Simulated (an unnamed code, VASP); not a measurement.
**Co: VASP beside the unnamed code**

```
Co
1.0
     0.00000    2.42518    2.42518
     2.42518    0.00000    2.42518
     2.42518    2.42518    0.00000
Co
2
Direct
  0.12500 0.12500 0.12500
  0.87500 0.87500 0.87500
```

Alike in both runs: functional PBEsol; k mesh 11 × 11 × 11; occupations fermi-dirac, width 0.05 eV; collinear spin.

The unnamed code relaxed the structure, and its values are those at the end. VASP's run is a single point on that final structure, the one shown.

```csv
,VASP,unnamed code
version,VASP 6.6.1,unnamed code
potentials or method,"VASP PAW PBE potentials, release 64 (Co_sv)","plane waves (420 eV) with PAW, scalar-relativistic"
plane-wave cutoff (eV),690,420
valence electrons in the cell,34,34
```

|  | VASP | unnamed code | unnamed code less VASP |
| --- | --- | --- | --- |
| pressure (GPa) | -0.9 | 0.0 | +0.92 |
| net moment per atom (μB) | 0.36 | 0.35 | -0.007 |
| size of the moment on the site where the two differ most (μB) | 0.36 | 0.35 | -0.008 |

VASP's potentials were made for PBE, not for PBEsol, and the unnamed code warns of the same on its side. Site moments also hang on the region over which each program counts them. With one functional, cell and mesh, what is left measures potentials, basis and numerics.

Time and hardware:

- unnamed code: 16 s of wall time on 2 threads of an Arm Neoverse V2, started by `dft run input.yaml --threads 2 --pin off --max-ram 5120MiB --backend cpu --events-out ev --progress --plain --runs-dir out`.

Each time is that of a single run on a shared host, so it is rough. The unnamed code's time covers its whole relaxation, of 7 steps. The unnamed code was a development build.
